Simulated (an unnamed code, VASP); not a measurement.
## Two plane-wave programs on WS2

The input POSCAR:

```
WS2
1.0
    3.1485079199      0.0000000000      0.0000000000
   -1.5742539599      2.7542301441      0.0000000000
    0.0000000000      0.0000000000     30.8325707176
W S
1 2
Direct
    0.3336651390      0.6673302779      0.2918991116
    0.6665007638      0.3330015277      0.3426513600
    0.6665007638      0.3330015277      0.2411468632
```

Contents of INCAR.step1:

```
SYSTEM = WS2
ALGO = Normal ; DIPOL = 0.5 0.5 0.292
EDIFF = 1E-4 ; ENCUT = 520
GGA = PE ; IDIPOL = 3
ISMEAR = 0 ; LASPH = .TRUE.
LCHARG = .FALSE. ; LDIPOL = .TRUE.
LREAL = .FALSE. ; LWAVE = .TRUE.
NBANDS = 20 ; NELM = 80
PREC = Accurate ; SIGMA = 0.01
```

The input INCAR.step2:

```
SYSTEM = WS2
ALGO = Normal ; DIPOL = 0.5 0.5 0.292
EDIFF = 1E-6 ; ENCUT = 520
IDIPOL = 3 ; ISIF = 2
ISMEAR = 0 ; ISTART = 1
LASPH = .TRUE. ; LCHARG = .FALSE.
LDIPOL = .TRUE. ; LMIXTAU = .TRUE.
LREAL = .FALSE. ; LWAVE = .FALSE.
METAGGA = R2SCAN ; NBANDS = 20
NELM = 80 ; PREC = Accurate
SIGMA = 0.01
```

KPOINTS

```
k-points
0
G
  12 12 1
  0 0 0
```

Input for the unnamed code:

```yaml
crystal:
  lattice:
    - [3.1485079199, 0.0, 0.0]
    - [-1.5742539599, 2.7542301441, 0.0]
    - [0.0, 0.0, 30.8325707176]
  atoms:
    - { symbol: W, position: [0.333665139, 0.6673302779, 0.2918991116] }
    - { symbol: S, position: [0.6665007638, 0.3330015277, 0.34265136] }
    - { symbol: S, position: [0.6665007638, 0.3330015277, 0.2411468632] }
  periodic: [true, true, false]
kpoints:
  mp_grid: { grid: [12, 12, 1] }
  band_path:
    path:
      - [0.0, 0.0, 0.0]
      - [0.5, 0.0, 0.0]
      - [0.3333333333, 0.3333333333, 0.0]
      - [0.330729, 0.333333, 0.0]
    npoints: 1
hamiltonian:
  xc: r2scan
scf:
  occupations: { method: fixed }
  n_extra_bands: 4
output:
  forces: true
  stress: true
  eigenvalues: true
```

Change from the starting cell: uniaxial_x strain -1.0%.

Alike in both runs: task single point; functional r2SCAN; k mesh 12 × 12 × 1; no spin polarisation.

```csv
,VASP,unnamed code
version,VASP 6.6.1,unnamed code
potentials or method,"VASP PAW PBE potentials, release 64 (W_sv, S)","plane waves, PAW"
plane-wave cutoff (eV),520,500
occupations,"gaussian, width 0.01 eV",fixed
valence electrons in the cell,26,26
```

```csv
,VASP,unnamed code,unnamed code less VASP
gap on the k mesh at the Fermi level (eV),2.00,2.00,-0.004
rms of the force components (eV/Å),0.010,0.002,-0.0085
```

VASP's potentials were made for PBE, not for r2SCAN. Atom by atom the forces differ by 0.010 eV/Å (rms over components).

Spin-orbit coupling is off throughout.

Run times:

- unnamed code: 21 s of wall time on 2 threads of an AMD EPYC 7R13 (Zen 3), started by `dft run input.yaml --threads 2 --pin off --max-ram 20275MiB --backend cpu --events-out ev --progress --plain --runs-dir out`.

Each run was timed once on a shared host, so it is rough. A time includes anything else that the run computed. The unnamed code was a development build.
